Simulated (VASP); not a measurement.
# HfO2 in VASP: further runs

HfO2 is run at these levels: PBE, r2SCAN; tasks: single point.

All numbers are computed with VASP 6.6.1; they aren't measurements. Logs are shortened: lines on timing, memory, paths and dates and some standing lists are left out, and cuts for length are marked.

## 1. The cell of the first run

The cell holds a slab with vacuum, 3 atoms: a = 3.232 Å, b = 3.232 Å, c = 29.276 Å, α = 90.00°, β = 90.00°, γ = 120.00°.

## 2. Single point, PBE

File INCAR:

```
SYSTEM = HfO2
PREC     = Accurate       ! precision mode
ENCUT    = 520            ! plane-wave cutoff, eV
EDIFF    = 1E-6           ! SCF threshold, eV
ISMEAR   = 0              ! smearing method
SIGMA    = 0.01           ! smearing width, eV
LREAL    = .False.        ! projectors in reciprocal space
LASPH    = .True.         ! aspherical terms in the spheres
NELM     = 80             ! most SCF steps
ALGO     = Normal         ! electronic algorithm
ISIF     = 2              ! what is computed and relaxed
LWAVE    = .False.        ! write WAVECAR
LCHARG   = .True.         ! write CHGCAR
LDIPOL   = .True.       
IDIPOL   = 3            
DIPOL    = 0.5 0.5 0.307
GGA      = PE             ! functional
LELF     = .True.         ! ELF
LVHAR    = .True.       
LVACPOTAV= .True.       
NBANDS   = 18             ! bands
```

File KPOINTS:

```
regular mesh
0
Gamma
  9 9 1
  0 0 0
```

File POSCAR:

```
HfO2
1.0
    3.2321282090      0.0000000000      0.0000000000
   -1.6160641045      2.7991051373      0.0000000000
    0.0000000000      0.0000000000     29.2760023432
Hf O
1 2
Direct
    0.0000000000      0.0000000000      0.3074190217
    0.3333333333      0.6666666667      0.3401968220
    0.6666666667      0.3333333333      0.2746412214
```

Potentials or basis: VASP PAW PBE potentials, release 64 (Hf_pv, O).

The run is started by

```
$ cat potpaw_PBE.64/Hf_pv/POTCAR potpaw_PBE.64/O/POTCAR > POTCAR
$ mpirun -np 1 vasp_std > vasp.out
```

OUTCAR:

```text
SYSTEM = HfO2
   PREC = Accurate
   ENCUT = 520
   EDIFF = 1E-6
   ISMEAR = 0
   LREAL = .False.
   LASPH = .True.
   NELM = 80
   ISIF = 2
   GGA = PE

 ion  position               nearest neighbor table
   1  0.000  0.000  0.307-   3 2.10   2 2.10   3 2.10   2 2.10   3 2.10   2 2.10
   2  0.333  0.667  0.340-   1 2.10   1 2.10   1 2.10
   3  0.667  0.333  0.275-   1 2.10   1 2.10   1 2.10

  LATTYP: Found a hexagonal cell.
 ALAT       =     3.2321282090
 C/A-ratio  =     9.0578097310

  Lattice vectors:

 A1 = (   3.2321282090,   0.0000000000,   0.0000000000)
 A2 = (  -1.6160641045,   2.7991051373,   0.0000000000)
 A3 = (   0.0000000000,   0.0000000000,  29.2760023432)

Analysis of symmetry for initial positions (statically):
=====================================================================
 Subroutine PRICEL returns:
 Original cell was already a primitive cell.

 Routine SETGRP: Setting up the symmetry group for a
 hexagonal supercell.

 Subroutine GETGRP returns: Found 12 space group operations
 (whereof  6 operations were pure point group operations)
 out of a pool of 24 trial point group operations.

The static configuration has the point symmetry C_3v.
 The point group associated with its full space group is D_3d.

Analysis of symmetry for dynamics (positions and initial velocities):
=====================================================================
 Subroutine PRICEL returns:
 Original cell was already a primitive cell.

 Routine SETGRP: Setting up the symmetry group for a
 hexagonal supercell.

 Subroutine GETGRP returns: Found 12 space group operations
 (whereof  6 operations were pure point group operations)
 out of a pool of 24 trial point group operations.

The dynamic configuration has the point symmetry C_3v.
 The point group associated with its full space group is D_3d.

 Subroutine INISYM returns: Found 12 space group operations
 (whereof  6 operations are pure point group operations),
 and found     1 'primitive' translations

----------------------------------------------------------------------------------------

                                     Primitive cell

  volume of cell :     264.8619

  direct lattice vectors                    reciprocal lattice vectors
     3.232128209  0.000000000  0.000000000     0.309393667  0.178628517  0.000000000
    -1.616064104  2.799105137  0.000000000     0.000000000  0.357257034  0.000000000
     0.000000000  0.000000000 29.276002343     0.000000000  0.000000000  0.034157669

  length of vectors
     3.232128209  3.232128209 29.276002343     0.357257034  0.357257034  0.034157669

  position of ions in fractional coordinates (direct lattice)
     0.000000000  0.000000000  0.307419022
     0.333333333  0.666666667  0.340196822
     0.666666667  0.333333333  0.274641221

  ion indices of the primitive-cell ions
   primitive index   ion index
                 1           1
                 2           2
                 3           3

----------------------------------------------------------------------------------------

 KPOINTS: regular mesh

Automatic generation of k-mesh.
 Grid dimensions read from file:
 generate k-points for:    9    9    1

 Generating k-lattice:

  Cartesian coordinates                     Fractional coordinates (reciprocal lattice)
     0.034377074  0.019847613  0.000000000     0.111111111  0.000000000  0.000000000
     0.000000000  0.039695226  0.000000000     0.000000000  0.111111111  0.000000000
     0.000000000  0.000000000  0.034157669     0.000000000  0.000000000  1.000000000

  Length of vectors
     0.039695226  0.039695226  0.034157669

  Shift w.r.t. Gamma in fractional coordinates (k-lattice)
     0.000000000  0.000000000  0.000000000

 Subroutine IBZKPT returns following result:
 ===========================================

 Found     12 irreducible k-points:

 Following reciprocal coordinates:
            Coordinates               Weight
  0.000000  0.000000  0.000000      1.000000
  0.111111 -0.000000  0.000000      6.000000
  0.222222 -0.000000  0.000000      6.000000
  0.333333 -0.000000  0.000000      6.000000
  0.444444 -0.000000  0.000000      6.000000
  0.111111  0.111111  0.000000      6.000000
  0.222222  0.111111  0.000000     12.000000
  0.333333  0.111111  0.000000     12.000000
  0.444444  0.111111  0.000000      6.000000
  0.222222  0.222222  0.000000      6.000000
  0.333333  0.222222  0.000000     12.000000
  0.333333  0.333333  0.000000      2.000000
   k-points           NKPTS =     12   k-points in BZ     NKDIM =     12   number of bands    NBANDS=     18
   number of dos      NEDOS =    301   number of ions     NIONS =      3
   total plane-waves  NPLWV = 129024
   dimension x,y,z NGX =    24 NGY =   24 NGZ =  224
   dimension x,y,z NGXF=    48 NGYF=   48 NGZF=  448
   ions per type =               1   2
   NGX,Y,Z   is equivalent  to a cutoff of  12.34, 12.34, 12.72 a.u.
   NGXF,Y,Z  is equivalent  to a cutoff of  24.69, 24.69, 25.44 a.u.
 SYSTEM =  HfO2
   PREC   = accura    normal or accurate (medium, high low for compatibility)
   ISTART =      0    job   : 0-new  1-cont  2-samecut
   ICHARG =      2    charge: 1-file 2-atom 10-const
   ISPIN  =      1    spin polarized calculation?
   LNONCOLLINEAR =      F non collinear calculations
   LSORBIT =      F    spin-orbit coupling
   LASPH  =      T    aspherical Exc in radial PAW
   ENCUT  =  520.0 eV  38.22 Ry    6.18 a.u.   6.01  6.01 54.43*2*pi/ulx,y,z
   NELM   =     80;   NELMIN=  2; NELMDL= -5     # of ELM steps
   EDIFF  = 0.1E-05   stopping-criterion for ELM
   LREAL  =      F    real-space projection
   EDIFFG = 0.1E-04   stopping-criterion for IOM
   NSW    =      0    number of steps for IOM
   IBRION =     -1    ionic relax: 0-MD 1-quasi-New 2-CG
   NFREE  =      0    steps in history (QN), initial steepest desc. (CG)
   ISIF   =      2    stress and relaxation
   ISYM   =      2    0-nonsym 1-usesym 2-fastsym
   POTIM  = 0.5000    time-step for ionic-motion
   TEBEG  =    0.0;   TEEND  =   0.0 temperature during run
   PSTRESS=    0.0 pullay stress
   NELECT =      22.0000    total number of electrons
   NUPDOWN=      -1.0000    fix difference up-down
   EMIN   =  10.00;   EMAX   =-10.00  energy-range for DOS
   EFERMI =   0.00;   METHOD = LEGACY
   ISMEAR =     0;   SIGMA  =   0.01  broadening in eV -4-tet -1-fermi 0-gaus
   EFERMI_NEDOS =   21; number of points for ismear=-14 and -15
   IALGO  =     38    algorithm
   IMIX   =      4    mixing-type and parameters
     AMIX     =   0.40;   BMIX     =  1.00
     AMIX_MAG =   1.60;   BMIX_MAG =  1.00
  volume/ion in A,a.u.               =      88.29       595.79
  Fermi-wavevector in a.u.,A,eV,Ry     =   0.714292  1.349816  6.941873  0.510213
  Thomas-Fermi vector in A             =   1.802154
   LORBIT       =      0    0 simple, 1 ext, 2 COOP (PROOUT), +10 PAW based schemes
   GGA     = PE    functional components
   LHFCALC =     F    Hartree Fock is set to
   AEXX    =    0.0000 exact exchange contribution
   IVDW    =     0    specifies the selected vdW correction
   LEPSILON=     F    determine dielectric tensor
   LRPA    =     F    only Hartree local field effects (RPA)
 non-spin polarized calculation
 Gauss-broadening in eV      SIGMA  =   0.01
  energy-cutoff  :      520.00
  volume of cell :      264.86
 maximum number of plane-waves:      7236
   NGX = 13   NGY = 13   NGZ =109

 dipolmoment           0.000000      0.000000     -0.000002 electrons x Angstroem

 number of electron      22.0000009 magnetization

 dipolmoment           0.000000      0.000000      0.000003 electrons x Angstroem

 Free energy of the ion-electron system (eV)
  ---------------------------------------------------
  ext. energy  EPLUGINS =         0.00000000
  ---------------------------------------------------
  free energy    TOTEN  =       -29.83701338 eV

  energy without entropy =      -29.83701338  energy(sigma->0) =      -29.83701338

 E-fermi :  -6.4494     XC(G=0):  -1.9164

 val. band max:       -6.5172458930   @ k =   0.2222   0.1111   0.0000
 cond. band min:      -1.5341563538   @ k =   0.4444  -0.0000   0.0000
 fundamental gap:      4.9830895391
 Fermi energy:        -6.4494073480

 k-point     1 :       0.0000    0.0000    0.0000
  band No.  band energies     occupation
      1     -35.5163      2.00000
      2     -35.0336      2.00000
      3     -35.0336      2.00000
      4     -23.6300      2.00000
      5     -21.7047      2.00000
      6     -10.1267      2.00000
[... 10 lines left out ...]
     17       1.4039      0.00000
     18       1.6730      0.00000

 k-point     2 :       0.1111   -0.0000    0.0000
  band No.  band energies     occupation
      1     -35.4958      2.00000
      2     -35.1395      2.00000
      3     -35.0520      2.00000
      4     -23.4299      2.00000
      5     -21.8291      2.00000
      6     -10.0597      2.00000
[... 10 lines left out ...]
     17       1.6312      0.00000
     18       1.8845      0.00000

 k-point     3 :       0.2222   -0.0000    0.0000
  band No.  band energies     occupation
      1     -35.4514      2.00000
      2     -35.3868      2.00000
      3     -35.0982      2.00000
      4     -22.9647      2.00000
      5     -22.0903      2.00000
      6      -9.9191      2.00000
[... 10 lines left out ...]
     17       2.3310      0.00000
     18       2.5248      0.00000

 k-point     4 :       0.3333   -0.0000    0.0000
  band No.  band energies     occupation
      1     -35.6730      2.00000
      2     -35.3759      2.00000
      3     -35.1501      2.00000
      4     -22.7597      2.00000
      5     -22.0390      2.00000
      6     -10.2453      2.00000
[... 123 lines left out ...]
      4     -22.4291      2.00000
      5     -22.2501      2.00000
      6      -9.8341      2.00000
[... 10 lines left out ...]
     17       4.0880      0.00000
     18       4.1356      0.00000

 k-point    11 :       0.3333    0.2222    0.0000
  band No.  band energies     occupation
      1     -35.7280      2.00000
      2     -35.4066      2.00000
      3     -35.3190      2.00000
      4     -22.5135      2.00000
      5     -22.0234      2.00000
      6     -10.0385      2.00000
[... 10 lines left out ...]
     17       4.7678      0.00000
     18       5.3660      0.00000

 k-point    12 :       0.3333    0.3333    0.0000
  band No.  band energies     occupation
      1     -35.5959      2.00000
      2     -35.5959      2.00000
      3     -35.3120      2.00000
      4     -22.2440      2.00000
      5     -22.2440      2.00000
      6      -9.4414      2.00000
[... 10 lines left out ...]
     17       5.5512      0.00000
     18       6.3782      0.00000

------------------------ aborting loop because EDIFF is reached ----------------------------------------

  FORCE on cell =-STRESS in cart. coord.  units (eV):
  Direction    XX          YY          ZZ          XY          YZ          ZX
  --------------------------------------------------------------------------------------
  -------------------------------------------------------------------------------------
  Total        0.4562294      0.4562294      0.2181053      0.0000000      0.0000000     -0.0000000
  in kB        2.7597790      2.7597790      1.3193413      0.0000000      0.0000000     -0.0000000
  external PRESSURE =       2.2796331 kB  Pullay stress =       0.0000000 kB

 VOLUME and BASIS-vectors are now :
 -----------------------------------------------------------------------------
  energy-cutoff  :      520.00
  volume of cell :      264.86
      direct lattice vectors                 reciprocal lattice vectors
     3.232128209  0.000000000  0.000000000     0.309393667  0.178628517  0.000000000
    -1.616064104  2.799105137  0.000000000     0.000000000  0.357257034  0.000000000
     0.000000000  0.000000000 29.276002343     0.000000000  0.000000000  0.034157669

 POSITION                                       TOTAL-FORCE (eV/Angst)
 -----------------------------------------------------------------------------------
      0.00000      0.00000      9.00000        -0.000000     -0.000000      0.000000
     -0.00000      1.86607      9.95960        -0.000000      0.000000      0.138330
      1.61606      0.93304      8.04040         0.000000     -0.000000     -0.138330
 -----------------------------------------------------------------------------------
    total drift:                                0.000000      0.000000      0.000049

  FREE ENERGIE OF THE ION-ELECTRON SYSTEM (eV)
  ---------------------------------------------------
  free  energy   TOTEN  =       -29.8370133812 eV

  energy  without entropy=      -29.8370133812  energy(sigma->0) =      -29.83701338

 vacuum level on the upper side and lower side of the slab         1.371         1.371
```

Run time: 43 s. Hardware: 1 thread of Intel Xeon 6975P-C (Granite Rapids), shared host; peak memory 0.35 GiB.

Results:

* Free energy: -29.8370 eV
* Largest force: 0.138 eV/Å
* Band gap on the k mesh: 4.98 eV (least direct gap 5.18 eV)

Forces on the atoms (eV/Å):
```
Hf   0.000  0.000  0.000
O    0.000  0.000  0.138
O    0.000  0.000 -0.138
```

Caveat: spin-orbit coupling is left out, which moves the levels of the heavy elements.

(Part 1 of 2 ends here.)
